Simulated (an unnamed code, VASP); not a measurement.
## Two plane-wave programs on As

INCAR

```
SYSTEM = As
  PREC = Accurate
  ENCUT = 510
  EDIFF = 1E-6
  ISMEAR = -1
  SIGMA = 0.05
  LREAL = .False.
  LASPH = .True.
  NELM = 120
  ALGO = Normal
  ISIF = 2
  LWAVE = .False.
  LCHARG = .False.
  GGA = B5
  ALDAX = 1.0
  AGGAX = 1.0
  AGGAC = 1.0
  ALDAC = 0.0
  NBANDS = 22
  GGA_COMPAT = .False.
```

File KPOINTS:

```
Automatic mesh
0
Gamma
  9 9 9
  0 0 0
```

The input POSCAR:

```
As
1.0
    1.8807968987      1.0858785957      3.5140619945
   -1.8807968987      1.0858785957      3.5140619945
    0.0000000000     -2.1717571915      3.5140619945
As
2
Direct
    0.2260000000      0.2260000000      0.2260000000
    0.7740000000      0.7740000000      0.7740000000
```

File input.yaml:

```yaml
crystal:
  lattice:
    - [1.8807968987, 1.0858785957, 3.5140619945]
    - [-1.8807968987, 1.0858785957, 3.5140619945]
    - [0.0, -2.1717571915, 3.5140619945]
  atoms:
    - { symbol: As, position: [0.226, 0.226, 0.226] }
    - { symbol: As, position: [0.774, 0.774, 0.774] }
hamiltonian:
  xc: blyp
  pseudopotentials: { kind: paw }
kpoints:
  mp_grid: { grid: [9, 9, 9] }
  band_path:
    path:
      - [[0.0, 0.0, 0.0], [0.5, 0.0, 0.0], [0.5, 0.2303245873, -0.2303245873]]
      - [[0.7696754127, 0.5, 0.2303245873], [0.5, 0.5, 0.5], [0.0, 0.0, 0.0], [0.3651622936, 0.0, -0.3651622936]]
      - [[0.6348377064, 0.3651622936, 0.0], [0.5, 0.5, 0.0], [0.6348377064, 0.6348377064, 0.2303245873], [0.5, 0.5, 0.5]]
      - [[0.5, 0.0, 0.0], [0.7696754127, 0.3651622936, 0.3651622936]]
    npoints: 14
scf:
  occupations: { method: fermi_dirac, width: 0.05 }
  n_extra_bands: 6
output:
  forces: true
  stress: true
  eigenvalues: true
  fatbands: false
  write_density: true
  write_potential: true
  elf: true
  volumetric_format: npy
```

Alike in both runs: functional BLYP; k mesh 9 × 9 × 9; occupations fermi-dirac, width 0.05 eV; no spin polarisation.

|  | VASP | unnamed code |
| --- | --- | --- |
| version | VASP 6.6.1 | unnamed code |
| potentials or method | VASP PAW PBE potentials, release 64 (As_d) | unnamed-code PAW |
| plane-wave cutoff (eV) | 510 | 420 |
| valence electrons in the cell | 30 | 30 |
| task | single point | band structure |

|  | VASP | unnamed code | unnamed code less VASP |
| --- | --- | --- | --- |
| gap on the k mesh at the Fermi level (eV) | none | none | - |
| pressure (GPa) | 9.3 | 9.0 | -0.26 |
| traceless stress, the component that is largest in VASP (GPa) | -0.42 | -0.33 | +0.086 |
| rms of the force components (eV/Å) | 0.275 | 0.251 | -0.0239 |

VASP's potentials were made for PBE, not for BLYP. Atom by atom the forces differ by 0.024 eV/Å (rms over components). A gap of «none» marks a metal or a gap that the smearing closes. The functional is the same, so the differences come from potentials, cutoffs and numerics.

Run times:

|  | VASP | unnamed code |
| --- | --- | --- |
| wall time | not given | 3.1 s |
| run on | 1 core | 2 threads |
| processor | Intel Xeon Platinum 8259CL (Skylake/Cascade Lake) | Arm Neoverse V2 |
| launch command | `mpirun -np 1 vasp_std > vasp.out` | `dft run input.yaml --threads 2 --pin off --max-ram 5632MiB --backend cpu --events-out ev --progress --plain --runs-dir out` |

Each run was timed once on a host shared with other jobs, which can slow it. A time includes anything else that the run computed. The unnamed code was a development build.
